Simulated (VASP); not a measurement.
# TiN (Fm-3m) in VASP: single point with PBE+D3(BJ)

Aim: the single point of TiN with PBE+D3(BJ).

Program: VASP 6.6.1. These are calculated values, not measurements. Logs are shortened: lines on timing, memory, paths and dates and some standing lists are left out, and cuts for length are marked.

## 1. The cell of the first run

It takes space group Fm-3m (No. 225, cubic). Conventional cell: a = 4.205 Å, b = 4.205 Å, c = 4.205 Å, α = 90.00°, β = 90.00°, γ = 90.00°. Ti (site symmetry m-3m) has 6 N at 2.10 Å within 2.8 Å. N (site symmetry m-3m) has 6 Ti at 2.10 Å within 2.8 Å.

## 2. Single point, PBE+D3(BJ)

File INCAR:

```
PREC     = Accurate       # precision mode
ENCUT    = 600            # plane-wave cutoff, eV
EDIFF    = 1E-6           # SCF threshold, eV
ISMEAR   = 0              # smearing method
SIGMA    = 0.1            # smearing width, eV
LREAL    = False          # projectors in reciprocal space
LASPH    = True           # aspherical terms in the spheres
NELM     = 120            # most SCF steps
ALGO     = Normal         # electronic algorithm
ISIF     = 2              # what is computed and relaxed
LWAVE    = False          # write WAVECAR
LCHARG   = True           # write CHGCAR
GGA      = PE             # functional
IVDW     = 12             # dispersion correction
LELF     = True           # ELF
LVHAR    = True         
NBANDS   = 16             # bands
GGA_COMPAT= False
```

File KPOINTS:

```
regular mesh
0
Gamma
  18 18 18
```

File POSCAR:

```
TiN
1.0
    0.0000000000      2.1027307883      2.1027307883
    2.1027307883      0.0000000000      2.1027307883
    2.1027307883      2.1027307883      0.0000000000
Ti N
1 1
Direct
    0.0000000000      0.0000000000      0.0000000000
    0.5000000000      0.5000000000      0.5000000000
```

Potentials or basis: VASP PAW PBE potentials, release 64 (Ti_sv, N).

Run with:

```console
cat potpaw_PBE.64/Ti_sv/POTCAR potpaw_PBE.64/N/POTCAR > POTCAR
mpirun -np 1 vasp_std > vasp.out
```

OUTCAR:

```text
PREC = Accurate
   ENCUT = 600
   EDIFF = 1E-6
   ISMEAR = 0
   LREAL = False
   LASPH = True
   NELM = 120
   ISIF = 2
   GGA = PE
   IVDW = 12
 IVDW          = 12

 ion  position               nearest neighbor table
   1  0.000  0.000  0.000-   2 2.10   2 2.10   2 2.10   2 2.10   2 2.10   2 2.10
   2  0.500  0.500  0.500-   1 2.10   1 2.10   1 2.10   1 2.10   1 2.10   1 2.10

  LATTYP: Found a face centered cubic cell.
 ALAT       =     4.2054615766

  Lattice vectors:

 A1 = (   0.0000000000,   2.1027307883,   2.1027307883)
 A2 = (   2.1027307883,   0.0000000000,   2.1027307883)
 A3 = (   2.1027307883,   2.1027307883,   0.0000000000)

Analysis of symmetry for initial positions (statically):
=====================================================================
 Subroutine PRICEL returns:
 Original cell was already a primitive cell.

 Routine SETGRP: Setting up the symmetry group for a
 face centered cubic supercell.

 Subroutine GETGRP returns: Found 48 space group operations
 (whereof 48 operations were pure point group operations)
 out of a pool of 48 trial point group operations.

The static configuration has the point symmetry O_h .

Analysis of symmetry for dynamics (positions and initial velocities):
=====================================================================
 Subroutine PRICEL returns:
 Original cell was already a primitive cell.

 Routine SETGRP: Setting up the symmetry group for a
 face centered cubic supercell.

 Subroutine GETGRP returns: Found 48 space group operations
 (whereof 48 operations were pure point group operations)
 out of a pool of 48 trial point group operations.

The dynamic configuration has the point symmetry O_h .

 Subroutine INISYM returns: Found 48 space group operations
 (whereof 48 operations are pure point group operations),
 and found     1 'primitive' translations

----------------------------------------------------------------------------------------

                                     Primitive cell

  volume of cell :      18.5944

  direct lattice vectors                    reciprocal lattice vectors
     0.000000000  2.102730788  2.102730788    -0.237786027  0.237786027  0.237786027
     2.102730788  0.000000000  2.102730788     0.237786027 -0.237786027  0.237786027
     2.102730788  2.102730788  0.000000000     0.237786027  0.237786027 -0.237786027

  length of vectors
     2.973710399  2.973710399  2.973710399     0.411857480  0.411857480  0.411857480

  position of ions in fractional coordinates (direct lattice)
     0.000000000  0.000000000  0.000000000
     0.500000000  0.500000000  0.500000000

  ion indices of the primitive-cell ions
   primitive index   ion index
                 1           1
                 2           2

----------------------------------------------------------------------------------------

 KPOINTS: regular mesh

Automatic generation of k-mesh.
 Grid dimensions read from file:
 generate k-points for:   18   18   18

 Generating k-lattice:

  Cartesian coordinates                     Fractional coordinates (reciprocal lattice)
    -0.013210335  0.013210335  0.013210335     0.055555556  0.000000000  0.000000000
     0.013210335 -0.013210335  0.013210335     0.000000000  0.055555556  0.000000000
     0.013210335  0.013210335 -0.013210335     0.000000000  0.000000000  0.055555556

  Length of vectors
     0.022880971  0.022880971  0.022880971

  Shift w.r.t. Gamma in fractional coordinates (k-lattice)
     0.000000000  0.000000000  0.000000000

 Subroutine IBZKPT returns following result:
 ===========================================

 Found    195 irreducible k-points:

 Following reciprocal coordinates:
            Coordinates               Weight
  0.000000  0.000000  0.000000      1.000000
  0.055556  0.000000  0.000000      8.000000
  0.111111  0.000000  0.000000      8.000000
  0.166667  0.000000  0.000000      8.000000
  0.222222  0.000000  0.000000      8.000000
  0.277778  0.000000  0.000000      8.000000
[... 16 lines left out ...]
 -0.277778  0.055556  0.000000     24.000000
 -0.222222  0.055556  0.000000     24.000000
 [... further k-points ...]
   k-points           NKPTS =    195   k-points in BZ     NKDIM =    195   number of bands    NBANDS=     16
   number of dos      NEDOS =    301   number of ions     NIONS =      2
   total plane-waves  NPLWV =  13824
   dimension x,y,z NGX =    24 NGY =   24 NGZ =   24
   dimension x,y,z NGXF=    48 NGYF=   48 NGZF=   48
   ions per type =               1   1
   NGX,Y,Z   is equivalent  to a cutoff of  13.42, 13.42, 13.42 a.u.
   NGXF,Y,Z  is equivalent  to a cutoff of  26.83, 26.83, 26.83 a.u.
 SYSTEM =  unknown system
   PREC   = accura    normal or accurate (medium, high low for compatibility)
   ISTART =      0    job   : 0-new  1-cont  2-samecut
   ICHARG =      2    charge: 1-file 2-atom 10-const
   ISPIN  =      1    spin polarized calculation?
   LNONCOLLINEAR =      F non collinear calculations
   LSORBIT =      F    spin-orbit coupling
   LASPH  =      T    aspherical Exc in radial PAW
   ENCUT  =  600.0 eV  44.10 Ry    6.64 a.u.   5.94  5.94  5.94*2*pi/ulx,y,z
   NELM   =    120;   NELMIN=  2; NELMDL= -5     # of ELM steps
   EDIFF  = 0.1E-05   stopping-criterion for ELM
   LREAL  =      F    real-space projection
   EDIFFG = 0.1E-04   stopping-criterion for IOM
   NSW    =      0    number of steps for IOM
   IBRION =     -1    ionic relax: 0-MD 1-quasi-New 2-CG
   NFREE  =      0    steps in history (QN), initial steepest desc. (CG)
   ISIF   =      2    stress and relaxation
   ISYM   =      2    0-nonsym 1-usesym 2-fastsym
   POTIM  = 0.5000    time-step for ionic-motion
   TEBEG  =    0.0;   TEEND  =   0.0 temperature during run
   PSTRESS=    0.0 pullay stress
   NELECT =      17.0000    total number of electrons
   NUPDOWN=      -1.0000    fix difference up-down
   EMIN   =  10.00;   EMAX   =-10.00  energy-range for DOS
   EFERMI =   0.00;   METHOD = LEGACY
   ISMEAR =     0;   SIGMA  =   0.10  broadening in eV -4-tet -1-fermi 0-gaus
   EFERMI_NEDOS =   21; number of points for ismear=-14 and -15
   IALGO  =     38    algorithm
   IMIX   =      4    mixing-type and parameters
     AMIX     =   0.40;   BMIX     =  1.00
     AMIX_MAG =   1.60;   BMIX_MAG =  1.00
  volume/ion in A,a.u.               =       9.30        62.74
  Fermi-wavevector in a.u.,A,eV,Ry     =   1.588903  3.002592 34.349454  2.524614
  Thomas-Fermi vector in A             =   2.687835
   LORBIT       =      0    0 simple, 1 ext, 2 COOP (PROOUT), +10 PAW based schemes
   GGA     = PE    functional components
   LHFCALC =     F    Hartree Fock is set to
   AEXX    =    0.0000 exact exchange contribution
   IVDW    =    12    specifies the selected vdW correction
   LEPSILON=     F    determine dielectric tensor
   LRPA    =     F    only Hartree local field effects (RPA)
 non-spin polarized calculation
 Gauss-broadening in eV      SIGMA  =   0.10
  energy-cutoff  :      600.00
  volume of cell :       18.59
 maximum number of plane-waves:       636
   NGX = 11   NGY = 11   NGZ = 11

 number of electron      16.9999998 magnetization

 Free energy of the ion-electron system (eV)
  ---------------------------------------------------
  ext. energy  EPLUGINS =         0.00000000
  ---------------------------------------------------
  free energy    TOTEN  =       -19.62298608 eV

  energy without entropy =      -19.61890121  energy(sigma->0) =      -19.62094364

 E-fermi :  11.8048     XC(G=0): -13.1630

 val. band max:       11.7715554773   @ k =  -0.1667   0.1111   0.0000
 cond. band min:      11.8109182502   @ k =   0.1111   0.0556   0.0000
 fundamental gap:      0.0393627730
 Fermi energy:        11.8047703910

 k-point     1 :       0.0000    0.0000    0.0000
  band No.  band energies     occupation
      1     -46.0307      2.00000
      2     -21.9912      2.00000
      3     -21.9912      2.00000
      4     -21.9912      2.00000
      5      -5.4607      2.00000
      6       9.7227      2.00000
[... 8 lines left out ...]
     15      25.0544      0.00000
     16      31.8991      0.00000

 k-point     2 :       0.0556    0.0000    0.0000
  band No.  band energies     occupation
      1     -46.0275      2.00000
      2     -22.0137      2.00000
      3     -21.9930      2.00000
      4     -21.9930      2.00000
      5      -5.3976      2.00000
      6       9.3497      2.00000
[... 8 lines left out ...]
     15      25.1123      0.00000
     16      31.8101      0.00000

 k-point     3 :       0.1111    0.0000    0.0000
  band No.  band energies     occupation
      1     -46.0181      2.00000
      2     -22.0782      2.00000
      3     -21.9983      2.00000
      4     -21.9983      2.00000
      5      -5.2132      2.00000
      6       8.5519      2.00000
[... 8 lines left out ...]
     15      25.2128      0.00000
     16      31.5317      0.00000

 k-point     4 :       0.1667    0.0000    0.0000
  band No.  band energies     occupation
      1     -46.0038      2.00000
      2     -22.1756      2.00000
      3     -22.0063      2.00000
      4     -22.0063      2.00000
      5      -4.9218      2.00000
      6       7.6076      2.00000
[... 8 lines left out ...]
     15      25.1957      0.00000
     16      30.9721      0.00000
[... 324 lines left out ...]
 k-point    22 :      -0.3333    0.0556    0.0000
  band No.  band energies     occupation
      1     -45.9425      2.00000
      2     -22.5571      2.00000
      3     -22.0626      2.00000
      4     -22.0331      2.00000
      5      -3.5352      2.00000
      6       4.6225      2.00000
[... 8 lines left out ...]
     15      25.0784      0.00000
     16      27.5415      0.00000

 k-point    23 :      -0.2778    0.0556    0.0000
  band No.  band energies     occupation
      1     -45.9592      2.00000
      2     -22.4530      2.00000
      3     -22.0544      2.00000
      4     -22.0217      2.00000
      5      -3.9523      2.00000
      6       5.3734      2.00000
[... 8 lines left out ...]
     15      24.8725      0.00000
     16      28.3277      0.00000

 k-point    24 :      -0.2222    0.0556    0.0000
  band No.  band energies     occupation
      1     -45.9777      2.00000
      2     -22.3355      2.00000
      3     -22.0435      2.00000
      4     -22.0107      2.00000
      5      -4.3765      2.00000
      6       6.2302      2.00000
[... 8 lines left out ...]
     15      24.9555      0.00000
     16      29.1722      0.00000

 [... further k-points ...]

------------------------ aborting loop because EDIFF is reached ----------------------------------------

 Edisp (eV)   -0.96157

 E8    (eV) :    -0.4060

  FORCE on cell =-STRESS in cart. coord.  units (eV):
  Direction    XX          YY          ZZ          XY          YZ          ZX
  --------------------------------------------------------------------------------------
  -------------------------------------------------------------------------------------
  Total       0.04432     0.04432     0.04432    -0.00000     0.00000     0.00000
  in kB       3.81919     3.81919     3.81919    -0.00000     0.00000     0.00000
  external pressure =        3.82 kB  Pullay stress =        0.00 kB

 VOLUME and BASIS-vectors are now :
 -----------------------------------------------------------------------------
  energy-cutoff  :      600.00
  volume of cell :       18.59
      direct lattice vectors                 reciprocal lattice vectors
     0.000000000  2.102730788  2.102730788    -0.237786027  0.237786027  0.237786027
     2.102730788  0.000000000  2.102730788     0.237786027 -0.237786027  0.237786027
     2.102730788  2.102730788  0.000000000     0.237786027  0.237786027 -0.237786027

 POSITION                                       TOTAL-FORCE (eV/Angst)
 -----------------------------------------------------------------------------------
      0.00000      0.00000      0.00000         0.000000     -0.000000     -0.000000
      2.10273      2.10273      2.10273        -0.000000      0.000000      0.000000
 -----------------------------------------------------------------------------------
    total drift:                                0.000000     -0.000000     -0.000000

  FREE ENERGIE OF THE ION-ELECTRON SYSTEM (eV)
  ---------------------------------------------------
  free  energy   TOTEN  =       -20.5845525947 eV

  energy  without entropy=      -20.5804677279  energy(sigma->0) =      -20.58251016
```

Wall time 38 s (1 thread of Intel Xeon (Emerald Rapids), shared host); peak memory 0.21 GiB.

What came out:

```yaml
Free_energy: -20.5846 eV
Pressure: 0.4 GPa
Band_gap_on_the_k_mesh: zero (an odd number of electrons rules out a gap without spin polarisation)
Dispersion_energy_per_atom: -0.481 eV
```

Caveat: an odd number of electrons without spin polarisation forces a metal; a magnetic or distorted state may lie lower.

The gap in the log of VASP goes by the Fermi energy; the results here count the filled bands.